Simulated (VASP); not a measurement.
# Ir (I4/mmm) in VASP: single point with r2SCAN

Aim: the single point of Ir with r2SCAN.

Program: VASP 6.6.1. These are calculated values, not measurements. Logs are shortened: lines on timing, memory, paths and dates and some standing lists are left out, and cuts for length are marked.

**1. The cell of the first run**

The structure is tetragonal, space group I4/mmm (No. 139). Conventional cell: a = 2.715 Å, b = 2.715 Å, c = 3.897 Å, α = 90.00°, β = 90.00°, γ = 90.00°. Ir (site symmetry 4/mmm) has 12 Ir at 2.71 to 2.74 Å within 3.6 Å.

**2. Single point, r2SCAN (strain +0.0150 x Voigt [0, 1, 0, 0, 0, 0])**

POSCAR

```
Ir
1.0
    0.0000000000      1.9484955000      1.9197000000
    1.9197000000      0.0000000000      1.9197000000
    1.9197000000      1.9484955000      0.0000000000
Ir
1
Direct
    0.0000000000      0.0000000000      0.0000000000
```

INCAR.step1

```
SYSTEM = Ir
  PREC = Accurate
  ENCUT = 620
  ISMEAR = 0
  SIGMA = 0.15
  LREAL = .FALSE.
  LASPH = .TRUE.
  NELM = 120
  NBANDS = 14
  GGA = PE
  ALGO = Normal
  EDIFF = 1E-5
  LWAVE = .TRUE.
  LCHARG = .FALSE.
  GGA_COMPAT = .FALSE.
```

INCAR.step2

```
SYSTEM = Ir
  PREC = Accurate
  ENCUT = 620
  EDIFF = 1E-6
  ISMEAR = 0
  SIGMA = 0.15
  LREAL = .FALSE.
  LASPH = .TRUE.
  NELM = 120
  ALGO = Normal
  ISIF = 2
  LWAVE = .FALSE.
  LCHARG = .TRUE.
  METAGGA = R2SCAN
  LMIXTAU = .TRUE.
  LELF = .TRUE.
  LVHAR = .TRUE.
  NBANDS = 14
  ISTART = 1
  GGA_COMPAT = .FALSE.
```

KPOINTS

```
regular mesh
0
G
  22 22 22
  0 0 0
```

Potentials or basis: VASP PAW PBE potentials, release 64 (Ir_sv_GW).

Run with:

```console
cat potpaw_PBE.64/Ir_sv_GW/POTCAR > POTCAR
cp INCAR.step1 INCAR
mpirun -np 1 vasp_std > vasp.out
cp INCAR.step2 INCAR
mpirun -np 1 vasp_std > vasp.out
```

OUTCAR:

```text
SYSTEM = Ir
   PREC = Accurate
   ENCUT = 620
   EDIFF = 1E-6
   ISMEAR = 0
   LREAL = .FALSE.
   LASPH = .TRUE.
   NELM = 120
   ISIF = 2
   METAGGA = R2SCAN
   ISTART = 1

 ion  position               nearest neighbor table
   1  0.000  0.000  0.000-

  LATTYP: Found a body centered tetragonal cell.
 ALAT       =     2.7148657757
 C/A-ratio  =     1.4354267658

  Lattice vectors:

 A1 = (   0.0000000000,  -1.9484955000,   1.9197000000)
 A2 = (   0.0000000000,  -1.9484955000,  -1.9197000000)
 A3 = (   1.9197000000,   1.9484955000,   0.0000000000)

Analysis of symmetry for initial positions (statically):
=====================================================================
 Subroutine PRICEL returns:
 Original cell was already a primitive cell.

 Routine SETGRP: Setting up the symmetry group for a
 body centered tetragonal supercell.

 Subroutine GETGRP returns: Found 16 space group operations
 (whereof 16 operations were pure point group operations)
 out of a pool of 16 trial point group operations.

The static configuration has the point symmetry D_4h.

Analysis of symmetry for dynamics (positions and initial velocities):
=====================================================================
 Subroutine PRICEL returns:
 Original cell was already a primitive cell.

 Routine SETGRP: Setting up the symmetry group for a
 body centered tetragonal supercell.

 Subroutine GETGRP returns: Found 16 space group operations
 (whereof 16 operations were pure point group operations)
 out of a pool of 16 trial point group operations.

The dynamic configuration has the point symmetry D_4h.

 Subroutine INISYM returns: Found 16 space group operations
 (whereof 16 operations are pure point group operations),
 and found     1 'primitive' translations

----------------------------------------------------------------------------------------

                                     Primitive cell

  volume of cell :      14.3614

  direct lattice vectors                    reciprocal lattice vectors
     0.000000000  1.948495500  1.919700000    -0.260457363  0.256608240  0.260457363
     1.919700000  0.000000000  1.919700000     0.260457363 -0.256608240  0.260457363
     1.919700000  1.948495500  0.000000000     0.260457363  0.256608240 -0.260457363

  length of vectors
     2.735303055  2.714865776  2.735303055     0.448914095  0.448914095  0.448914095

  position of ions in fractional coordinates (direct lattice)
     0.000000000  0.000000000  0.000000000

  ion indices of the primitive-cell ions
   primitive index   ion index
                 1           1

----------------------------------------------------------------------------------------

 KPOINTS: regular mesh

Automatic generation of k-mesh.
 Grid dimensions read from file:
 generate k-points for:   22   22   22

 Generating k-lattice:

  Cartesian coordinates                     Fractional coordinates (reciprocal lattice)
    -0.011838971  0.011664011  0.011838971     0.045454545  0.000000000  0.000000000
     0.011838971 -0.011664011  0.011838971    -0.000000000  0.045454545 -0.000000000
     0.011838971  0.011664011 -0.011838971     0.000000000  0.000000000  0.045454545

  Length of vectors
     0.020405186  0.020405186  0.020405186

  Shift w.r.t. Gamma in fractional coordinates (k-lattice)
     0.000000000  0.000000000  0.000000000

 Subroutine IBZKPT returns following result:
 ===========================================

 Found    834 irreducible k-points:

 Following reciprocal coordinates:
            Coordinates               Weight
  0.000000  0.000000  0.000000      1.000000
  0.045455  0.000000  0.000000      8.000000
  0.090909  0.000000  0.000000      8.000000
  0.136364  0.000000  0.000000      8.000000
  0.181818  0.000000  0.000000      8.000000
  0.227273  0.000000  0.000000      8.000000
[... 16 lines left out ...]
  0.500000  0.045455  0.000000     16.000000
 -0.454545  0.045455 -0.000000     16.000000
 [... further k-points ...]
   k-points           NKPTS =    834   k-points in BZ     NKDIM =    834   number of bands    NBANDS=     14
   number of dos      NEDOS =    301   number of ions     NIONS =      1
   total plane-waves  NPLWV =  13824
   dimension x,y,z NGX =    24 NGY =   24 NGZ =   24
   dimension x,y,z NGXF=    48 NGYF=   48 NGZF=   48
   ions per type =               1
   NGX,Y,Z   is equivalent  to a cutoff of  14.59, 14.70, 14.59 a.u.
   NGXF,Y,Z  is equivalent  to a cutoff of  29.17, 29.39, 29.17 a.u.
 SYSTEM =  Ir
   PREC   = accura    normal or accurate (medium, high low for compatibility)
   ISTART =      1    job   : 0-new  1-cont  2-samecut
   ICHARG =      0    charge: 1-file 2-atom 10-const
   ISPIN  =      1    spin polarized calculation?
   LNONCOLLINEAR =      F non collinear calculations
   LSORBIT =      F    spin-orbit coupling
   LASPH  =      T    aspherical Exc in radial PAW
   ENCUT  =  620.0 eV  45.57 Ry    6.75 a.u.   5.55  5.51  5.55*2*pi/ulx,y,z
   NELM   =    120;   NELMIN=  2; NELMDL=  0     # of ELM steps
   EDIFF  = 0.1E-05   stopping-criterion for ELM
   LREAL  =      F    real-space projection
   EDIFFG = 0.1E-04   stopping-criterion for IOM
   NSW    =      0    number of steps for IOM
   IBRION =     -1    ionic relax: 0-MD 1-quasi-New 2-CG
   NFREE  =      0    steps in history (QN), initial steepest desc. (CG)
   ISIF   =      2    stress and relaxation
   ISYM   =      2    0-nonsym 1-usesym 2-fastsym
   POTIM  = 0.5000    time-step for ionic-motion
   TEBEG  =    0.0;   TEEND  =   0.0 temperature during run
   PSTRESS=    0.0 pullay stress
   NELECT =      17.0000    total number of electrons
   NUPDOWN=      -1.0000    fix difference up-down
   EMIN   =  10.00;   EMAX   =-10.00  energy-range for DOS
   EFERMI =   0.00;   METHOD = LEGACY
   ISMEAR =     0;   SIGMA  =   0.15  broadening in eV -4-tet -1-fermi 0-gaus
   EFERMI_NEDOS =   21; number of points for ismear=-14 and -15
   IALGO  =     38    algorithm
   IMIX   =      4    mixing-type and parameters
     AMIX     =   0.40;   BMIX     =  1.00
     AMIX_MAG =   1.60;   BMIX_MAG =  1.00
  volume/ion in A,a.u.               =      14.36        96.92
  Fermi-wavevector in a.u.,A,eV,Ry     =   1.731779  3.272587 40.804660  2.999058
  Thomas-Fermi vector in A             =   2.806080
   LORBIT       =      0    0 simple, 1 ext, 2 COOP (PROOUT), +10 PAW based schemes
   METAGGA = R2SCAN    functional components
   LHFCALC =     F    Hartree Fock is set to
   AEXX    =    0.0000 exact exchange contribution
   IVDW    =     0    specifies the selected vdW correction
   LEPSILON=     F    determine dielectric tensor
   LRPA    =     F    only Hartree local field effects (RPA)
 non-spin polarized calculation
 Gauss-broadening in eV      SIGMA  =   0.15
  energy-cutoff  :      620.00
  volume of cell :       14.36
 maximum number of plane-waves:       532
 NGX is ok and might be reduce to    24

 number of electron      17.0000000 magnetization

 Free energy of the ion-electron system (eV)
  ---------------------------------------------------
  ext. energy  EPLUGINS =         0.00000000
  ---------------------------------------------------
  free energy    TOTEN  =       -52.90533213 eV

  energy without entropy =      -52.89316988  energy(sigma->0) =      -52.89925101

 E-fermi :  12.3410     XC(G=0): -15.7872

 val. band max:       12.3394261973   @ k =  -0.3636   0.0000   0.0455
 cond. band min:      12.3425515512   @ k =   0.3182  -0.3636   0.2727
 fundamental gap:      0.0031253539
 Fermi energy:        12.3410228003

 k-point     1 :       0.0000    0.0000    0.0000
  band No.  band energies     occupation
      1     -82.6412      2.00000
      2     -38.4593      2.00000
      3     -38.4456      2.00000
      4     -38.4456      2.00000
      5       1.0337      2.00000
      6       8.3331      2.00000
      7       8.5345      2.00000
      8       8.5345      2.00000
      9      10.9760      2.00000
     10      11.2375      2.00000
     11      26.6873      0.00000
     12      32.0836      0.00000
     13      32.5541      0.00000
     14      32.5541      0.00000

 k-point     2 :       0.0455    0.0000    0.0000
  band No.  band energies     occupation
      1     -82.6398      2.00000
      2     -38.4700      2.00000
      3     -38.4542      2.00000
      4     -38.4477      2.00000
      5       1.1292      2.00000
      6       8.3352      2.00000
      7       8.5214      2.00000
      8       8.5757      2.00000
      9      10.9515      2.00000
     10      11.2081      2.00000
     11      26.8524      0.00000
     12      31.8799      0.00000
     13      32.4715      0.00000
     14      32.7129      0.00000

 k-point     3 :       0.0909    0.0000    0.0000
  band No.  band energies     occupation
      1     -82.6356      2.00000
      2     -38.5167      2.00000
      3     -38.4639      2.00000
      4     -38.4539      2.00000
      5       1.4092      2.00000
      6       8.2513      2.00000
      7       8.5763      2.00000
      8       8.6893      2.00000
      9      10.8930      2.00000
     10      11.1340      2.00000
     11      27.3212      0.00000
     12      30.9320      0.00000
     13      32.8660      0.00000
     14      33.1805      0.00000

 k-point     4 :       0.1364    0.0000    0.0000
  band No.  band energies     occupation
      1     -82.6290      2.00000
      2     -38.5930      2.00000
      3     -38.4757      2.00000
      4     -38.4636      2.00000
      5       1.8522      2.00000
      6       8.0805      2.00000
      7       8.7067      2.00000
      8       8.8427      2.00000
      9      10.8485      2.00000
     10      11.0595      2.00000
     11      28.0000      0.00000
     12      29.7550      0.00000
     13      33.5974      0.00000
     14      33.9313      0.00000

 k-point     5 :       0.1818    0.0000    0.0000
  band No.  band energies     occupation
      1     -82.6204      2.00000
      2     -38.6908      2.00000
      3     -38.4904      2.00000
      4     -38.4760      2.00000
      5       2.4155      2.00000
      6       7.9222      2.00000
      7       8.8150      2.00000
      8       8.9741      2.00000
      9      10.8959      2.00000
     10      11.0593      2.00000
     11      28.3289      0.00000
[... 276 lines left out ...]
 k-point    22 :       0.4545    0.0455    0.0000
  band No.  band energies     occupation
      1     -82.5728      2.00000
      2     -39.2195      2.00000
      3     -38.5786      2.00000
      4     -38.5533      2.00000
      5       4.2211      2.00000
      6       8.2751      2.00000
      7       8.4529      2.00000
      8      10.7334      2.00000
      9      13.2281      0.00000
     10      13.3695      0.00000
     11      20.6977      0.00000
     12      26.8056      0.00000
     13      32.3167      0.00000
     14      32.8814      0.00000

 k-point    23 :       0.5000    0.0455    0.0000
  band No.  band energies     occupation
      1     -82.5705      2.00000
      2     -39.2445      2.00000
      3     -38.5815      2.00000
      4     -38.5580      2.00000
      5       4.2150      2.00000
      6       8.2272      2.00000
      7       8.4037      2.00000
      8      11.2333      2.00000
      9      13.3128      0.00000
     10      13.7216      0.00000
     11      19.9293      0.00000
     12      26.6127      0.00000
     13      32.0917      0.00000
     14      32.3378      0.00000

 k-point    24 :      -0.4545    0.0455   -0.0000
  band No.  band energies     occupation
      1     -82.5708      2.00000
      2     -39.2389      2.00000
      3     -38.5802      2.00000
      4     -38.5577      2.00000
      5       4.2173      2.00000
      6       8.2362      2.00000
      7       8.4131      2.00000
      8      11.1523      2.00000
      9      13.1730      0.00000
     10      13.7309      0.00000
     11      20.1047      0.00000
     12      26.6516      0.00000
     13      32.1118      0.00000
     14      32.4858      0.00000

 [... further k-points ...]

------------------------ aborting loop because EDIFF is reached ----------------------------------------

  FORCE on cell =-STRESS in cart. coord.  units (eV):
  Direction    XX          YY          ZZ          XY          YZ          ZX
  --------------------------------------------------------------------------------------
  -------------------------------------------------------------------------------------
  Total       -0.2680695     -0.7556224     -0.2680695      0.0000000      0.0000000      0.0000000
  in kB      -29.9062385    -84.2983929    -29.9062385      0.0000000      0.0000000      0.0000000
  external PRESSURE =     -48.0369566 kB  Pullay stress =       0.0000000 kB

 VOLUME and BASIS-vectors are now :
 -----------------------------------------------------------------------------
  energy-cutoff  :      620.00
  volume of cell :       14.36
      direct lattice vectors                 reciprocal lattice vectors
     0.000000000  1.948495500  1.919700000    -0.260457363  0.256608240  0.260457363
     1.919700000  0.000000000  1.919700000     0.260457363 -0.256608240  0.260457363
     1.919700000  1.948495500  0.000000000     0.260457363  0.256608240 -0.260457363

 POSITION                                       TOTAL-FORCE (eV/Angst)
 -----------------------------------------------------------------------------------
      0.00000      0.00000      0.00000         0.000000     -0.000000      0.000000
 -----------------------------------------------------------------------------------
    total drift:                               -0.000000      0.000000     -0.000000

  FREE ENERGIE OF THE ION-ELECTRON SYSTEM (eV)
  ---------------------------------------------------
  free  energy   TOTEN  =       -52.9053321270 eV

  energy  without entropy=      -52.8931698839  energy(sigma->0) =      -52.89925101
```

It took 14 min on 1 thread of Intel Xeon Platinum 8259CL at 2.50GHz (Skylake/Cascade Lake), shared host; peak memory 0.34 GiB.

Results:

| Quantity | Value |
| --- | --- |
| Free energy | -52.9053 eV |
| Pressure | -4.8 GPa |
| Band gap on the k mesh | zero (an odd number of electrons rules out a gap without spin polarisation) |

Caveat: the cell differs from its parent crystal (strain +0.0150 x Voigt [0, 1, 0, 0, 0, 0]); the stress differs along the axes, from -8 to -3 GPa; the PAW data sets were made with another functional, which shifts forces and pressure a little; spin-orbit coupling is left out, which moves the levels of the heavy elements.
